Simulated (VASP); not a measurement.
# CsSnI3 in VASP: settings compared, part 2 of 2

VASP 6.6.1. The steps go on from the part before.

## 4. Single point, PBE

This run uses another cell than the first one, of 49.71 Å³/atom.

The input, INCAR:

```
PREC     = Accurate       # precision mode
ENCUT    = 520            # plane-wave cutoff, eV
EDIFF    = 1E-6           # SCF threshold, eV
ISMEAR   = -1             # smearing method
SIGMA    = 0.05           # smearing width, eV
LREAL    = F              # projectors in reciprocal space
LASPH    = T              # aspherical terms in the spheres
NELM     = 60             # most SCF steps
ALGO     = Normal         # electronic algorithm
ISIF     = 2              # what is computed and relaxed
LWAVE    = F              # write WAVECAR
LCHARG   = F              # write CHGCAR
GGA      = PE             # functional
NBANDS   = 30             # bands
```

The input, KPOINTS:

```
regular mesh
0
Gamma
  4 4 4
```

The input, POSCAR:

```
CsSnI3
1.0
    6.2057000000      0.0000000000      0.0000000000
    0.0000000000      6.2057000000      0.0000000000
    0.0000000000      0.0000000000      6.4539280000
Cs I Sn
1 3 1
Direct
    0.0000000000      0.0000000000      0.0000000000
    0.5000000000      0.5000000000      0.0000000000
    0.5000000000      0.0000000000      0.5000000000
    0.0000000000      0.5000000000      0.5000000000
    0.5000000000      0.5000000000      0.5000000000
```

Potentials or basis: VASP PAW PBE potentials, release 64 (Cs_sv, I, Sn_d).

Run with:

```console
cat potpaw_PBE.64/Cs_sv/POTCAR potpaw_PBE.64/I/POTCAR potpaw_PBE.64/Sn_d/POTCAR > POTCAR
mpirun -np 1 vasp_std > vasp.out
```

OUTCAR:

```text
PREC = Accurate
   ENCUT = 520
   EDIFF = 1E-6
   ISMEAR = -1
   LREAL = F
   LASPH = T
   NELM = 60
   ISIF = 2
   GGA = PE

 ion  position               nearest neighbor table
   1  0.000  0.000  0.000-
   2  0.500  0.500  0.000-   5 3.23   5 3.23
   3  0.500  0.000  0.500-   5 3.10   5 3.10
   4  0.000  0.500  0.500-   5 3.10   5 3.10
   5  0.500  0.500  0.500-   3 3.10   4 3.10   3 3.10   4 3.10   2 3.23   2 3.23

  LATTYP: Found a simple tetragonal cell.
 ALAT       =     6.2057000000
 C/A-ratio  =     1.0400000000

  Lattice vectors:

 A1 = (   6.2057000000,   0.0000000000,   0.0000000000)
 A2 = (   0.0000000000,   6.2057000000,   0.0000000000)
 A3 = (   0.0000000000,   0.0000000000,   6.4539280000)

Analysis of symmetry for initial positions (statically):
=====================================================================
 Subroutine PRICEL returns:
[... 166 lines left out ...]
  free energy    TOTEN  =       -13.94966112 eV

  energy without entropy =      -13.94904138  energy(sigma->0) =      -13.94935125

 E-fermi :   2.5927     XC(G=0):  -7.3626

 val. band max:        2.4431326090   @ k =   0.5000   0.5000   0.5000
 cond. band min:       2.7445182557   @ k =   0.5000   0.5000   0.5000
 fundamental gap:      0.3013856466
 Fermi energy:         2.5926907039

 k-point     1 :       0.0000    0.0000    0.0000
  band No.  band energies     occupation
      1     -19.7415      2.00000
      2     -19.6023      2.00000
      3     -19.5993      2.00000
      4     -19.5879      2.00000
      5     -19.5879      2.00000
      6     -19.5797      2.00000
[... 583 lines left out ...]
     29       6.6877      0.00000
     30       7.6663      0.00000

------------------------ aborting loop because EDIFF is reached ----------------------------------------

  FORCE on cell =-STRESS in cart. coord.  units (eV):
  Direction    XX          YY          ZZ          XY          YZ          ZX
  --------------------------------------------------------------------------------------
  -------------------------------------------------------------------------------------
  Total        0.8803626      0.8803626     -0.9579781      0.0000000     -0.0000000      0.0000000
  in kB        5.6750084      5.6750084     -6.1753346      0.0000000     -0.0000000      0.0000000
  external PRESSURE =       1.7248941 kB  Pullay stress =       0.0000000 kB

 VOLUME and BASIS-vectors are now :
 -----------------------------------------------------------------------------
  energy-cutoff  :      520.00
  volume of cell :      248.55
      direct lattice vectors                 reciprocal lattice vectors
     6.205700000  0.000000000  0.000000000     0.161142176  0.000000000  0.000000000
     0.000000000  6.205700000  0.000000000     0.000000000  0.161142176  0.000000000
     0.000000000  0.000000000  6.453928000     0.000000000  0.000000000  0.154944400

 POSITION                                       TOTAL-FORCE (eV/Angst)
 -----------------------------------------------------------------------------------
      0.00000      0.00000      0.00000         0.000000      0.000000      0.000000
      3.10285      3.10285      0.00000         0.000000      0.000000      0.000000
      3.10285      0.00000      3.22696         0.000000      0.000000      0.000000
      0.00000      3.10285      3.22696         0.000000      0.000000      0.000000
      3.10285      3.10285      3.22696         0.000000      0.000000      0.000000
 -----------------------------------------------------------------------------------
    total drift:                                0.000000     -0.000000     -0.000000

  FREE ENERGIE OF THE ION-ELECTRON SYSTEM (eV)
  ---------------------------------------------------
  free  energy   TOTEN  =       -13.9496611214 eV

  energy  without entropy=      -13.9490413792  energy(sigma->0) =      -13.94935125
```

It took 97 s on 1 thread of AMD EPYC 9R45 (Zen 5), shared host; peak memory 0.37 GiB.

What came out:

| Property | Result |
| --- | --- |
| Free energy | -13.9497 eV |
| Pressure | 0.2 GPa |
| Band gap on the k mesh | 0.30 eV |

Stress tensor (GPa, compression positive):
```
 0.57  0.00  0.00
 0.00  0.57  0.00
 0.00  0.00 -0.62
```

Levels at points of the mesh, in eV from the valence-band top:
```
           k point  band 19  band 20  band 21  band 22  band 23  band 24  band 25  band 26
(0.00, 0.00, 0.00)    -2.10    -1.98    -1.98    -1.96     2.33     3.29     3.37     3.63
(0.50, 0.00, 0.00)    -2.27    -2.10    -2.08    -1.38     1.21     3.81     3.86     4.06
(0.50, 0.50, 0.00)    -2.40    -2.33    -1.53    -0.57     0.87     0.87     3.49     4.33
(0.00, 0.00, 0.50)    -2.26    -2.07    -2.07    -1.62     1.16     3.70     4.05     4.26
(0.50, 0.00, 0.50)    -2.35    -2.32    -1.61    -0.80     0.80     0.98     4.20     4.32
(0.50, 0.50, 0.50)    -1.59    -1.59    -1.52     0.00     0.30     0.53     0.53     3.17
```

Caveat: semilocal functionals underestimate gaps, and a narrow one can read as zero; spin-orbit coupling is left out, which moves the levels of the heavy elements.

## 5. Relaxation of cell and atoms, PBE

The input, INCAR:

```
PREC     = Accurate       # precision mode
ENCUT    = 600            # plane-wave cutoff, eV
EDIFF    = 1E-7           # SCF threshold, eV
ISMEAR   = -1             # smearing method
SIGMA    = 0.05           # smearing width, eV
LREAL    = False          # projectors in reciprocal space
LASPH    = True           # aspherical terms in the spheres
NELM     = 60             # most SCF steps
ALGO     = Normal         # electronic algorithm
ISIF     = 3              # what is computed and relaxed
LWAVE    = False          # write WAVECAR
LCHARG   = False          # write CHGCAR
GGA      = PE             # functional
IBRION   = 2              # ionic algorithm
NSW      = 60             # ionic steps
EDIFFG   = -0.01          # ionic threshold
```

The input, KPOINTS:

```
Automatic mesh
0
Gamma
  5 5 5
```

Edit POSCAR of step 4 so:

```diff
@@ -4,3 +4,3 @@
     0.0000000000      6.2057000000      0.0000000000
-    0.0000000000      0.0000000000      6.4539280000
+    0.0000000000      0.0000000000      6.2057000000
 Cs I Sn
```

Run with:

```console
cat potpaw_PBE.64/Cs_sv/POTCAR potpaw_PBE.64/I/POTCAR potpaw_PBE.64/Sn_d/POTCAR > POTCAR
mpirun -np 1 vasp_std > vasp.out
```

Wall time 2.3 min (1 thread of AMD EPYC 9R45 (Zen 5), shared host); peak memory 0.38 GiB.

It converged, with:

```yaml
Free_energy: -14.0620 eV
Relaxed_volume: 49.36 Å³/atom
Relaxed_cell: a = 6.273 Å, b = 6.273 Å, c = 6.273 Å, α = 90.00°, β = 90.00°, γ = 90.00°
Space_group_after_relaxing_to_0.1_Å: Pm-3m (No. 221)
Energy_gained_by_relaxing: 2.5 meV/atom
Ionic_steps: 3
Pressure_after_relaxing: 0.0 GPa
Band_gap_on_the_k_mesh: 1.78 eV
```

Step by step:
```tsv
step	energy change (eV)	largest force (eV/Å)	pressure (GPa)	volume (Å³)
1	0.0000	0.0000	0.53	238.99
2	-0.0113	0.0000	0.14	244.47
3	-0.0123	0.0000	-0.01	246.81
```

Final structure:
```
Cs I Sn
1.0
     6.27272    0.00000    0.00000
     0.00000    6.27272    0.00000
     0.00000    0.00000    6.27272
Cs I Sn
1 3 1
Direct
  0.00000 0.00000 0.00000
  0.50000 0.50000 0.00000
  0.50000 0.00000 0.50000
  0.00000 0.50000 0.50000
  0.50000 0.50000 0.50000
```

Levels at points of the mesh, in eV from the valence-band top:
| k point | band 20 | band 21 | band 22 | band 23 | band 24 | band 25 |
| --- | --- | --- | --- | --- | --- | --- |
| (0.00, 0.00, 0.00) | -1.18 | -1.18 | -1.18 | 3.14 | 4.12 | 4.12 |

Caveat: spin-orbit coupling is left out, which moves the levels of the heavy elements; an odd mesh through Γ misses points on the zone boundary, where band edges can lie.

## 6. Relaxation of cell and atoms, PBE+D3(BJ)

Edit INCAR of step 5 so:

```diff
@@ -7,3 +7,3 @@
 LASPH    = True           # aspherical terms in the spheres
-NELM     = 60             # most SCF steps
+NELM     = 100            # most SCF steps
 ALGO     = Normal         # electronic algorithm
@@ -13,2 +13,3 @@
 GGA      = PE             # functional
+IVDW     = 12             # dispersion correction
 IBRION   = 2              # ionic algorithm
```

The input, KPOINTS:

```
regular mesh
0
Gamma
  5 5 5
```

POSCAR is that of step 5.

Potentials or basis: VASP PAW PBE potentials, release 64 (Cs_sv, I, Sn_d).

Run with:

```console
cat potpaw_PBE.64/Cs_sv/POTCAR potpaw_PBE.64/I/POTCAR potpaw_PBE.64/Sn_d/POTCAR > POTCAR
mpirun -np 1 vasp_std > vasp.out
```

Run time: 2.2 min. Hardware: 1 thread of AMD EPYC 9R45 (Zen 5), shared host; peak memory 0.39 GiB.

The run converged. Its results:

```
Free energy                           : -15.3087 eV
Relaxed volume                        : 46.92 Å³/atom
Relaxed cell                          : a = 6.168 Å, b = 6.168 Å, c = 6.168 Å, α = 90.00°, β = 90.00°, γ = 90.00°
Space group after relaxing (to 0.1 Å) : Pm-3m (No. 221)
Energy gained by relaxing             : 0.9 meV/atom
Ionic steps                           : 3
Pressure after relaxing               : 0.0 GPa
Band gap on the k mesh                : 1.73 eV
Dispersion energy per atom            : -0.256 eV
```

The path:
```csv
step,energy change (eV),largest force (eV/Å),pressure (GPa),volume (Å³)
1,0.0000,0.0000,-0.32,238.99
2,-0.0042,0.0000,-0.09,235.72
3,-0.0045,0.0000,0.00,234.60
```

Final structure:
```
Cs I Sn
1.0
     6.16754    0.00000    0.00000
     0.00000    6.16754    0.00000
     0.00000    0.00000    6.16754
Cs I Sn
1 3 1
Direct
  0.00000 0.00000 0.00000
  0.50000 0.50000 0.00000
  0.50000 0.00000 0.50000
  0.00000 0.50000 0.50000
  0.50000 0.50000 0.50000
```

Levels at points of the mesh, in eV from the valence-band top:
```tsv
k point	band 18	band 19	band 20	band 21	band 22	band 23	band 24	band 25	band 26
(0.00, 0.00, 0.00)	-1.54	-1.54	-1.36	-1.36	-1.36	3.03	3.91	3.91	4.25
```

Caveat: spin-orbit coupling is left out, which moves the levels of the heavy elements; an odd mesh through Γ misses points on the zone boundary, where band edges can lie.

## 7. Relaxation of cell and atoms, PBE+D4

The input, INCAR:

```
PREC = Accurate
ENCUT = 600
EDIFF = 1E-6
ISMEAR = -1
SIGMA = 0.05
LREAL = F
LASPH = T
NELM = 80
ALGO = Normal
ISIF = 3
LWAVE = F
LCHARG = F
GGA = PE
IVDW = 13
IBRION = 2
NSW = 60
EDIFFG = -0.01
```

The input, KPOINTS:

```
Automatic mesh
0
Gamma
  5 5 5
```

POSCAR is that of step 6.

Run with:

```console
cat potpaw_PBE.64/Cs_sv/POTCAR potpaw_PBE.64/I/POTCAR potpaw_PBE.64/Sn_d/POTCAR > POTCAR
mpirun -np 1 vasp_std > vasp.out
```

Wall time 96 s (1 thread of AMD EPYC 9R45 (Zen 5), shared host); peak memory 0.39 GiB.

It converged, with:

```yaml
Free_energy: -15.3680 eV
Relaxed_volume: 46.89 Å³/atom
Relaxed_cell: a = 6.166 Å, b = 6.166 Å, c = 6.166 Å, α = 90.00°, β = 90.00°, γ = 90.00°
Space_group_after_relaxing_to_0.1_Å: Pm-3m (No. 221)
Energy_gained_by_relaxing: 1.0 meV/atom
Ionic_steps: 3
Pressure_after_relaxing: 0.0 GPa
Band_gap_on_the_k_mesh: 1.73 eV
Dispersion_energy_per_atom: -0.268 eV
```

Step by step:
| step | energy change (eV) | largest force (eV/Å) | pressure (GPa) | volume (Å³) |
| --- | --- | --- | --- | --- |
| 1 | 0.0000 | 0.0000 | -0.34 | 238.99 |
| 2 | -0.0046 | 0.0000 | -0.09 | 235.53 |
| 3 | -0.0050 | 0.0000 | -0.01 | 234.44 |

Final structure:
```xyz
5
Lattice="6.1661 0.0000 0.0000 0.0000 6.1661 0.0000 0.0000 0.0000 6.1661" Properties=species:S:1:pos:R:3 pbc="T T T"
Cs    0.0000    0.0000    0.0000
I     3.0830    3.0830    0.0000
I     3.0830    0.0000    3.0830
I     0.0000    3.0830    3.0830
Sn    3.0830    3.0830    3.0830
```

Levels at points of the mesh, in eV from the valence-band top:
```csv
k point,band 19,band 20,band 21,band 22,band 23,band 24,band 25,band 26
"(0.00, 0.00, 0.00)",-1.54,-1.37,-1.37,-1.37,3.03,3.91,3.91,4.24
```

Caveat: spin-orbit coupling is left out, which moves the levels of the heavy elements; an odd mesh through Γ misses points on the zone boundary, where band edges can lie.

## 8. The runs side by side

| task | level | cell | k mesh | cutoff (eV) | grid for exact exchange (PRECFOCK) | share of exact exchange | gap on the mesh (eV) | pressure (GPa) | relaxed volume (Å³/atom) |
| --- | --- | --- | --- | --- | --- | --- | --- | --- | --- |
| single point | PBE0 | a = 6.206 Å, 5 atoms | 4 × 4 × 4 | 520 | Fast | 0.25 | 1.23 | 0.4 | - |
| single point | PBEsol | a = 6.122 Å, 5 atoms | 5 × 5 × 5 | 520 | - | - | 1.69 | 0.0 | - |
| single point | PBE | a = 6.206, b = 6.206, c = 6.454 Å, 5 atoms | 4 × 4 × 4 | 520 | - | - | 0.30 | 0.2 | - |
| relaxation of cell and atoms | PBE | relaxed from a = 6.206 Å, 5 atoms | 5 × 5 × 5 | 600 | - | - | 1.78 | 0.0 | 49.36 |
| relaxation of cell and atoms | PBE+D3(BJ) | relaxed from a = 6.206 Å, 5 atoms | 5 × 5 × 5 | 600 | - | - | 1.73 | 0.0 | 46.92 |
| relaxation of cell and atoms | PBE+D4 | relaxed from a = 6.206 Å, 5 atoms | 5 × 5 × 5 | 600 | - | - | 1.73 | 0.0 | 46.89 |

Alike in all rows: potentials or basis VASP PAW PBE potentials, release 64 (Cs_sv, I, Sn_d); no spin polarisation; smearing fermi-dirac 0.05 eV.

Caveats: spin-orbit coupling is left out, which moves the levels of the heavy elements; an odd mesh through Γ misses points on the zone boundary, where band edges can lie (at least some runs); the PAW data sets were made with another functional, which shifts forces and pressure a little (at least some runs); semilocal functionals underestimate gaps, and a narrow one can read as zero (at least some runs).

Absolute energies hang on the potentials; compare differences alone.
